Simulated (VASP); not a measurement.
# MgCd3Te4 (P-43m) in VASP: further runs

The runs below take MgCd3Te4 through single point, with PBE.

Everything below comes from runs of VASP 6.6.1. Logs are shortened: lines on timing, memory, paths and dates and some standing lists are left out, and cuts for length are marked.

### 1 The cell of the first run

The structure is cubic, space group P-43m (No. 215). Conventional cell: a = 6.457 Å, b = 6.457 Å, c = 6.457 Å, α = 90.00°, β = 90.00°, γ = 90.00°. Mg (site symmetry -43m) has 4 Te at 2.76 Å within 3.6 Å. Within 3.6 Å of Te (site symmetry 3m) lie 1 Mg at 2.76 Å and 3 Cd at 2.81 Å. Cd (site symmetry -42m) has 4 Te at 2.81 Å within 3.7 Å.

### 2 Single point, PBE (33.65 Å³/atom)

Contents of INCAR:

```
ALGO = Normal
EDIFF = 1E-6
ENCUT = 520
GGA = PE
ISIF = 2
ISMEAR = 0
LASPH = T
LCHARG = F
LREAL = F
LWAVE = F
NBANDS = 41
NELM = 100
PREC = Accurate
SIGMA = 0.01
```

Contents of KPOINTS:

```
k-points
0
Gamma
  4 4 4
```

Contents of POSCAR:

```
MgCd3Te4
1.0
    6.4565950309      0.0000000000      0.0000000000
    0.0000000000      6.4565950309      0.0000000000
    0.0000000000      0.0000000000      6.4565950309
Mg Te Cd
1 4 3
Direct
    0.0000000000      0.0000000000      0.0000000000
    0.2472029275      0.2472029275      0.2472029275
    0.7527970725      0.7527970725      0.2472029275
    0.7527970725      0.2472029275      0.7527970725
    0.2472029275      0.7527970725      0.7527970725
    0.5000000000      0.5000000000      0.0000000000
    0.5000000000      0.0000000000      0.5000000000
    0.0000000000      0.5000000000      0.5000000000
```

Potentials or basis: VASP PAW PBE potentials, release 64 (Mg, Te, Cd).

Run with:

```sh
> cat potpaw_PBE.64/Mg/POTCAR potpaw_PBE.64/Te/POTCAR potpaw_PBE.64/Cd/POTCAR > POTCAR
> mpirun -np 1 vasp_std > vasp.out
```

OUTCAR:

```text
EDIFF = 1E-6
   ENCUT = 520
   GGA = PE
   ISIF = 2
   ISMEAR = 0
   LASPH = T
   LREAL = F
   NELM = 100
   PREC = Accurate

 ion  position               nearest neighbor table
   1  0.000  0.000  0.000-   2 2.76   3 2.76   4 2.76   5 2.76
   2  0.247  0.247  0.247-   1 2.76   6 2.81   7 2.81   8 2.81
   3  0.753  0.753  0.247-   1 2.76   6 2.81   7 2.81   8 2.81
   4  0.753  0.247  0.753-   1 2.76   6 2.81   7 2.81   8 2.81
   5  0.247  0.753  0.753-   1 2.76   6 2.81   7 2.81   8 2.81
   6  0.500  0.500  0.000-   2 2.81   3 2.81   4 2.81   5 2.81
   7  0.500  0.000  0.500-   2 2.81   3 2.81   4 2.81   5 2.81
   8  0.000  0.500  0.500-   2 2.81   3 2.81   4 2.81   5 2.81

  LATTYP: Found a simple cubic cell.
 ALAT       =     6.4565950309

  Lattice vectors:

 A1 = (   6.4565950309,   0.0000000000,   0.0000000000)
 A2 = (   0.0000000000,   6.4565950309,   0.0000000000)
 A3 = (   0.0000000000,   0.0000000000,   6.4565950309)

Analysis of symmetry for initial positions (statically):
=====================================================================
 Subroutine PRICEL returns:
 Original cell was already a primitive cell.

 Routine SETGRP: Setting up the symmetry group for a
 simple cubic supercell.

 Subroutine GETGRP returns: Found 24 space group operations
 (whereof 24 operations were pure point group operations)
 out of a pool of 48 trial point group operations.

The static configuration has the point symmetry T_d .

Analysis of symmetry for dynamics (positions and initial velocities):
=====================================================================
 Subroutine PRICEL returns:
 Original cell was already a primitive cell.

 Routine SETGRP: Setting up the symmetry group for a
 simple cubic supercell.

 Subroutine GETGRP returns: Found 24 space group operations
 (whereof 24 operations were pure point group operations)
 out of a pool of 48 trial point group operations.

The dynamic configuration has the point symmetry T_d .

 Subroutine INISYM returns: Found 24 space group operations
 (whereof 24 operations are pure point group operations),
 and found     1 'primitive' translations

----------------------------------------------------------------------------------------

                                     Primitive cell

  volume of cell :     269.1601

  direct lattice vectors                    reciprocal lattice vectors
     6.456595031  0.000000000  0.000000000     0.154880397  0.000000000  0.000000000
     0.000000000  6.456595031  0.000000000     0.000000000  0.154880397  0.000000000
     0.000000000  0.000000000  6.456595031     0.000000000  0.000000000  0.154880397

  length of vectors
     6.456595031  6.456595031  6.456595031     0.154880397  0.154880397  0.154880397

  position of ions in fractional coordinates (direct lattice)
     0.000000000  0.000000000  0.000000000
     0.247202927  0.247202927  0.247202927
     0.752797073  0.752797073  0.247202927
     0.752797073  0.247202927  0.752797073
     0.247202927  0.752797073  0.752797073
     0.500000000  0.500000000  0.000000000
     0.500000000  0.000000000  0.500000000
     0.000000000  0.500000000  0.500000000

  ion indices of the primitive-cell ions
   primitive index   ion index
                 1           1
                 2           2
                 3           3
                 4           4
                 5           5
                 6           6
                 7           7
                 8           8

----------------------------------------------------------------------------------------

 KPOINTS: k-points

Automatic generation of k-mesh.
 Grid dimensions read from file:
 generate k-points for:    4    4    4

 Generating k-lattice:

  Cartesian coordinates                     Fractional coordinates (reciprocal lattice)
     0.038720099  0.000000000  0.000000000     0.250000000  0.000000000  0.000000000
     0.000000000  0.038720099  0.000000000     0.000000000  0.250000000  0.000000000
     0.000000000  0.000000000  0.038720099     0.000000000  0.000000000  0.250000000

  Length of vectors
     0.038720099  0.038720099  0.038720099

  Shift w.r.t. Gamma in fractional coordinates (k-lattice)
     0.000000000  0.000000000  0.000000000

 Subroutine IBZKPT returns following result:
 ===========================================

 Found     10 irreducible k-points:

 Following reciprocal coordinates:
            Coordinates               Weight
  0.000000  0.000000  0.000000      1.000000
  0.250000  0.000000  0.000000      6.000000
  0.500000  0.000000  0.000000      3.000000
  0.250000  0.250000  0.000000     12.000000
  0.500000  0.250000  0.000000     12.000000
  0.500000  0.500000  0.000000      3.000000
  0.250000  0.250000  0.250000      8.000000
  0.500000  0.250000  0.250000     12.000000
  0.500000  0.500000  0.250000      6.000000
  0.500000  0.500000  0.500000      1.000000
   k-points           NKPTS =     10   k-points in BZ     NKDIM =     10   number of bands    NBANDS=     41
   number of dos      NEDOS =    301   number of ions     NIONS =      8
   total plane-waves  NPLWV = 110592
   dimension x,y,z NGX =    48 NGY =   48 NGZ =   48
   dimension x,y,z NGXF=    96 NGYF=   96 NGZF=   96
   ions per type =               1   4   3
   NGX,Y,Z   is equivalent  to a cutoff of  12.36, 12.36, 12.36 a.u.
   NGXF,Y,Z  is equivalent  to a cutoff of  24.72, 24.72, 24.72 a.u.
 SYSTEM =  unknown system
   PREC   = accura    normal or accurate (medium, high low for compatibility)
   ISTART =      0    job   : 0-new  1-cont  2-samecut
   ICHARG =      2    charge: 1-file 2-atom 10-const
   ISPIN  =      1    spin polarized calculation?
   LNONCOLLINEAR =      F non collinear calculations
   LSORBIT =      F    spin-orbit coupling
   LASPH  =      T    aspherical Exc in radial PAW
   ENCUT  =  520.0 eV  38.22 Ry    6.18 a.u.  12.00 12.00 12.00*2*pi/ulx,y,z
   NELM   =    100;   NELMIN=  2; NELMDL= -5     # of ELM steps
   EDIFF  = 0.1E-05   stopping-criterion for ELM
   LREAL  =      F    real-space projection
   EDIFFG = 0.1E-04   stopping-criterion for IOM
   NSW    =      0    number of steps for IOM
   IBRION =     -1    ionic relax: 0-MD 1-quasi-New 2-CG
   NFREE  =      0    steps in history (QN), initial steepest desc. (CG)
   ISIF   =      2    stress and relaxation
   ISYM   =      2    0-nonsym 1-usesym 2-fastsym
   POTIM  = 0.5000    time-step for ionic-motion
   TEBEG  =    0.0;   TEEND  =   0.0 temperature during run
   PSTRESS=    0.0 pullay stress
   NELECT =      62.0000    total number of electrons
   NUPDOWN=      -1.0000    fix difference up-down
   EMIN   =  10.00;   EMAX   =-10.00  energy-range for DOS
   EFERMI =   0.00;   METHOD = LEGACY
   ISMEAR =     0;   SIGMA  =   0.01  broadening in eV -4-tet -1-fermi 0-gaus
   EFERMI_NEDOS =   21; number of points for ismear=-14 and -15
   IALGO  =     38    algorithm
   IMIX   =      4    mixing-type and parameters
     AMIX     =   0.40;   BMIX     =  1.00
     AMIX_MAG =   1.60;   BMIX_MAG =  1.00
  volume/ion in A,a.u.               =      33.65       227.05
  Fermi-wavevector in a.u.,A,eV,Ry     =   1.003541  1.896418 13.702357  1.007095
  Thomas-Fermi vector in A             =   2.136100
   LORBIT       =      0    0 simple, 1 ext, 2 COOP (PROOUT), +10 PAW based schemes
   GGA     = PE    functional components
   LHFCALC =     F    Hartree Fock is set to
   AEXX    =    0.0000 exact exchange contribution
   IVDW    =     0    specifies the selected vdW correction
   LEPSILON=     F    determine dielectric tensor
   LRPA    =     F    only Hartree local field effects (RPA)
 non-spin polarized calculation
 Gauss-broadening in eV      SIGMA  =   0.01
  energy-cutoff  :      520.00
  volume of cell :      269.16
 maximum number of plane-waves:      7264
   NGX = 25   NGY = 25   NGZ = 25

 number of electron      61.9999973 magnetization

 Free energy of the ion-electron system (eV)
  ---------------------------------------------------
  ext. energy  EPLUGINS =         0.00000000
  ---------------------------------------------------
  free energy    TOTEN  =       -20.68717749 eV

  energy without entropy =      -20.68717749  energy(sigma->0) =      -20.68717749

 E-fermi :   2.3416     XC(G=0):  -8.4405

 val. band max:        2.2851756879   @ k =   0.0000   0.0000   0.0000
 cond. band min:       3.4897020049   @ k =   0.0000   0.0000   0.0000
 fundamental gap:      1.2045263170
 Fermi energy:         2.3416116609

 k-point     1 :       0.0000    0.0000    0.0000
  band No.  band energies     occupation
      1      -8.6641      2.00000
      2      -8.0832      2.00000
      3      -8.0832      2.00000
      4      -8.0832      2.00000
      5      -5.7993      2.00000
      6      -5.7993      2.00000
[... 33 lines left out ...]
     40       7.1186      0.00000
     41       7.1186      0.00000

 k-point     2 :       0.2500    0.0000    0.0000
  band No.  band energies     occupation
      1      -8.5804      2.00000
      2      -8.1661      2.00000
      3      -8.0840      2.00000
      4      -8.0840      2.00000
      5      -5.7904      2.00000
      6      -5.7904      2.00000
[... 33 lines left out ...]
     40       7.6634      0.00000
     41       7.6634      0.00000

 k-point     3 :       0.5000    0.0000    0.0000
  band No.  band energies     occupation
      1      -8.3972      2.00000
      2      -8.3489      2.00000
      3      -8.0848      2.00000
      4      -8.0848      2.00000
      5      -5.7715      2.00000
      6      -5.7715      2.00000
[... 33 lines left out ...]
     40       8.0344      0.00000
     41       8.0344      0.00000

 k-point     4 :       0.2500    0.2500    0.0000
  band No.  band energies     occupation
      1      -8.5078      2.00000
      2      -8.1591      2.00000
      3      -8.1487      2.00000
      4      -8.0955      2.00000
      5      -5.7893      2.00000
      6      -5.7855      2.00000
[... 33 lines left out ...]
     40       7.4323      0.00000
     41       7.8775      0.00000

 k-point     5 :       0.5000    0.2500    0.0000
  band No.  band energies     occupation
      1      -8.3525      2.00000
      2      -8.3070      2.00000
      3      -8.1286      2.00000
      4      -8.1198      2.00000
      5      -5.7755      2.00000
      6      -5.7744      2.00000
[... 33 lines left out ...]
     40       7.7737      0.00000
     41       7.9009      0.00000

 k-point     6 :       0.5000    0.5000    0.0000
  band No.  band energies     occupation
      1      -8.2653      2.00000
      2      -8.2150      2.00000
      3      -8.2150      2.00000
      4      -8.2048      2.00000
      5      -5.7737      2.00000
      6      -5.7632      2.00000
[... 33 lines left out ...]
     40       7.9488      0.00000
     41       8.0449      0.00000

 k-point     7 :       0.2500    0.2500    0.2500
  band No.  band energies     occupation
      1      -8.4468      2.00000
      2      -8.1643      2.00000
      3      -8.1470      2.00000
      4      -8.1470      2.00000
      5      -5.7863      2.00000
      6      -5.7863      2.00000
[... 33 lines left out ...]
     40       7.6061      0.00000
     41       7.9001      0.00000

 k-point     8 :       0.5000    0.2500    0.2500
  band No.  band energies     occupation
      1      -8.3200      2.00000
      2      -8.2769      2.00000
      3      -8.1568      2.00000
      4      -8.1453      2.00000
      5      -5.7814      2.00000
      6      -5.7738      2.00000
[... 33 lines left out ...]
     40       8.1120      0.00000
     41       8.2353      0.00000

 k-point     9 :       0.5000    0.5000    0.2500
  band No.  band energies     occupation
      1      -8.2624      2.00000
      2      -8.2110      2.00000
      3      -8.2110      2.00000
      4      -8.2058      2.00000
      5      -5.7765      2.00000
      6      -5.7728      2.00000
[... 33 lines left out ...]
     40       7.6395      0.00000
     41       7.9132      0.00000

 k-point    10 :       0.5000    0.5000    0.5000
  band No.  band energies     occupation
      1      -8.2593      2.00000
      2      -8.2069      2.00000
      3      -8.2069      2.00000
      4      -8.2069      2.00000
      5      -5.7809      2.00000
      6      -5.7809      2.00000
[... 33 lines left out ...]
     40       7.6521      0.00000
     41       7.6688      0.00000

------------------------ aborting loop because EDIFF is reached ----------------------------------------

  FORCE on cell =-STRESS in cart. coord.  units (eV):
  Direction    XX          YY          ZZ          XY          YZ          ZX
  --------------------------------------------------------------------------------------
  -------------------------------------------------------------------------------------
  Total        4.3248829      4.3248829      4.3248829      0.0000000     -0.0000000      0.0000000
  in kB       25.7438973     25.7438973     25.7438973      0.0000000     -0.0000000      0.0000000
  external PRESSURE =      25.7438973 kB  Pullay stress =       0.0000000 kB

 VOLUME and BASIS-vectors are now :
 -----------------------------------------------------------------------------
  energy-cutoff  :      520.00
  volume of cell :      269.16
      direct lattice vectors                 reciprocal lattice vectors
     6.456595031  0.000000000  0.000000000     0.154880397  0.000000000  0.000000000
     0.000000000  6.456595031  0.000000000     0.000000000  0.154880397  0.000000000
     0.000000000  0.000000000  6.456595031     0.000000000  0.000000000  0.154880397

 POSITION                                       TOTAL-FORCE (eV/Angst)
 -----------------------------------------------------------------------------------
      0.00000      0.00000      0.00000         0.000000     -0.000000     -0.000000
      1.59609      1.59609      1.59609        -0.031063     -0.031063     -0.031063
      4.86051      4.86051      1.59609         0.031063      0.031063     -0.031063
      4.86051      1.59609      4.86051         0.031063     -0.031063      0.031063
      1.59609      4.86051      4.86051        -0.031063      0.031063      0.031063
      3.22830      3.22830      0.00000         0.000000     -0.000000     -0.000000
      3.22830      0.00000      3.22830         0.000000     -0.000000     -0.000000
      0.00000      3.22830      3.22830         0.000000     -0.000000     -0.000000
 -----------------------------------------------------------------------------------
    total drift:                               -0.000000     -0.000000      0.000000

  FREE ENERGIE OF THE ION-ELECTRON SYSTEM (eV)
  ---------------------------------------------------
  free  energy   TOTEN  =       -20.6871774868 eV

  energy  without entropy=      -20.6871774868  energy(sigma->0) =      -20.68717749
```

It took 77 s on 1 thread of AMD EPYC 9R45 (Zen 5), shared host; peak memory 0.36 GiB.

Results:

```yaml
Free_energy: -20.6872 eV
Pressure: 2.6 GPa
Largest_force: 0.054 eV/Å
Band_gap_on_the_k_mesh: 1.20 eV
```

Forces on the atoms (eV/Å):
```
Mg   0.000  0.000  0.000
Te  -0.031 -0.031 -0.031
Te   0.031  0.031 -0.031
Te   0.031 -0.031  0.031
Te  -0.031  0.031  0.031
Cd   0.000  0.000  0.000
Cd   0.000  0.000  0.000
Cd   0.000  0.000  0.000
```

Levels at points of the mesh, in eV from the valence-band top:
```
           k point  band 27  band 28  band 29  band 30  band 31  band 32  band 33  band 34  band 35  band 36
(0.00, 0.00, 0.00)    -1.69    -1.69     0.00     0.00     0.00     1.20     2.58     2.58     2.68     2.68
(0.50, 0.00, 0.00)    -2.02    -1.08    -1.08    -0.89    -0.89     3.10     3.20     3.49     3.57     4.44
(0.50, 0.50, 0.00)    -1.99    -0.77    -0.77    -0.75    -0.56     3.23     3.35     3.35     3.91     5.34
(0.50, 0.50, 0.50)    -0.63    -0.63    -0.59    -0.59    -0.59     1.97     1.97     1.97     2.90     4.99
```

Caveat: spin-orbit coupling is left out, which moves the levels of the heavy elements.

### 3 Single point, PBE (34.72 Å³/atom)

This run uses another cell than the first one, of 34.72 Å³/atom.

Contents of INCAR:

```
PREC = Accurate
ENCUT = 520
EDIFF = 1E-6
ISMEAR = 0
SIGMA = 0.01
LREAL = False
LASPH = True
NELM = 100
ALGO = Normal
ISIF = 2
LWAVE = False
LCHARG = False
GGA = PE
NBANDS = 41
```

Contents of KPOINTS:

```
Automatic mesh
0
Gamma
  4 4 4
```

Edit POSCAR of step 2 so:

```diff
@@ -2,5 +2,5 @@
 1.0
-    6.4565950309      0.0000000000      0.0000000000
-    0.0000000000      6.4565950309      0.0000000000
-    0.0000000000      0.0000000000      6.4565950309
+    6.5245641839      0.0000000000      0.0000000000
+    0.0000000000      6.5245641839      0.0000000000
+    0.0000000000      0.0000000000      6.5245641839
 Mg Te Cd
```

Potentials or basis: VASP PAW PBE potentials, release 64 (Mg, Te, Cd).

Run with:

```sh
> cat potpaw_PBE.64/Mg/POTCAR potpaw_PBE.64/Te/POTCAR potpaw_PBE.64/Cd/POTCAR > POTCAR
> mpirun -np 1 vasp_std > vasp.out
```

It took 86 s on 1 thread of AMD EPYC 9R45 (Zen 5), shared host; peak memory 0.37 GiB.

It converged, with:

| Item | Value |
| --- | --- |
| Free energy | -20.7880 eV |
| Pressure | 1.2 GPa |
| Largest force | 0.032 eV/Å |
| Band gap on the k mesh | 1.10 eV |

Forces in eV/Å, atoms in the order of the input:
```
Mg   0.000  0.000  0.000
Te  -0.018 -0.018 -0.018
Te   0.018  0.018 -0.018
Te   0.018 -0.018  0.018
Te  -0.018  0.018  0.018
Cd   0.000  0.000  0.000
Cd   0.000  0.000  0.000
Cd   0.000  0.000  0.000
```

Levels at points of the mesh, in eV from the valence-band top:
```tsv
k point	band 28	band 29	band 30	band 31	band 32	band 33	band 34	band 35
(0.00, 0.00, 0.00)	-1.60	0.00	0.00	0.00	1.10	2.58	2.58	2.74
(0.50, 0.00, 0.00)	-1.02	-1.02	-0.84	-0.84	3.05	3.15	3.51	3.56
(0.50, 0.50, 0.00)	-0.73	-0.73	-0.71	-0.53	3.16	3.27	3.27	3.88
(0.50, 0.50, 0.50)	-0.60	-0.56	-0.56	-0.56	1.93	1.93	1.93	2.85
```

Caveat: spin-orbit coupling is left out, which moves the levels of the heavy elements.

(Continued in part 2 of 2.)
